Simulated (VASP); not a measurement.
Input of a VASP 6.6.1 run:

The input INCAR:

```
PREC = Accurate
ENCUT = 520
EDIFF = 1E-7
ISMEAR = 0
SIGMA = 0.05
LREAL = Auto
LASPH = True
NELM = 60
ALGO = Normal
ISIF = 2
LWAVE = False
LCHARG = False
GGA = PE
NBANDS = 86
```

Contents of KPOINTS:

```
regular mesh
0
Gamma
  8 5 3
```

Contents of POSCAR:

```
GaN
1.0
    1.6092144556     -2.7872411973      0.0000000000
    0.0000000000      0.0000000000     -5.2430304416
    9.6552867333      5.5744823947     -2.1847707850
Ga N
8 8
Direct
    0.5000000000     -0.3463816870      0.8333333333
    1.0000000000     -0.0338566870      0.0833333333
    0.5000000000     -0.1380316870      0.3333333333
    0.0000000000     -0.2422066870      0.5833333333
    1.0000000000      0.1188933130      0.9166666667
    0.5000000000      0.4314183130      0.1666666667
    1.0000000000      0.3272433130      0.4166666667
    0.5000000000      0.2230683130      0.6666666667
    0.5000000000      0.2768816870      0.8333333333
    1.0000000000      0.5894066870      0.0833333333
    0.5000000000      0.4852316870      0.3333333333
    0.0000000000      0.3810566870      0.5833333333
    1.0000000000     -0.2578433130      0.9166666667
    0.5000000000      0.0546816870      0.1666666667
    1.0000000000     -0.0494933130      0.4166666667
    0.5000000000     -0.1536683130      0.6666666667
```

Potentials or basis: VASP PAW PBE potentials, release 64 (Ga_d, N).

Command:

```console
$ cat potpaw_PBE.64/Ga_d/POTCAR potpaw_PBE.64/N/POTCAR > POTCAR
$ mpirun -np 1 vasp_std > vasp.out
```

Problem. What does it give for the largest force?

Solution. 10.382 eV/Å.

Problem. Predict the pressure.

Solution. 8.4 GPa.

Problem. Estimate the band gap on the k mesh.

Solution. 0.20 eV, indirect (least direct gap 0.49 eV).

Forces in eV/Å, atoms in the order of the input:
```
Ga   0.318  0.184  0.905
Ga   8.977  5.183  0.584
Ga  -0.337 -0.195 -0.358
Ga  -0.140 -0.081  0.115
Ga  -8.186 -4.726 -3.561
Ga  -0.593 -0.342  0.955
Ga   0.084  0.049  0.209
Ga   0.156  0.090 -0.261
N   -0.985 -0.569  0.145
N   -1.133 -0.654 -0.815
N   -0.263 -0.152 -0.054
N   -0.212 -0.122 -0.011
N    0.153  0.088  2.272
N    1.530  0.883 -0.015
N    0.336  0.194 -0.005
N    0.295  0.170 -0.106
```

Caveat: forces of over 1 eV/Å act on the atoms, so gaps and moduli don't describe the material at rest. A k mesh can miss the band edges.

Timing: the PBE single point behind this (16 atoms in its input) took 23 min of wall time on one MPI rank of Intel Xeon Platinum 8488C (Sapphire Rapids). The host was shared, so the time is rough.
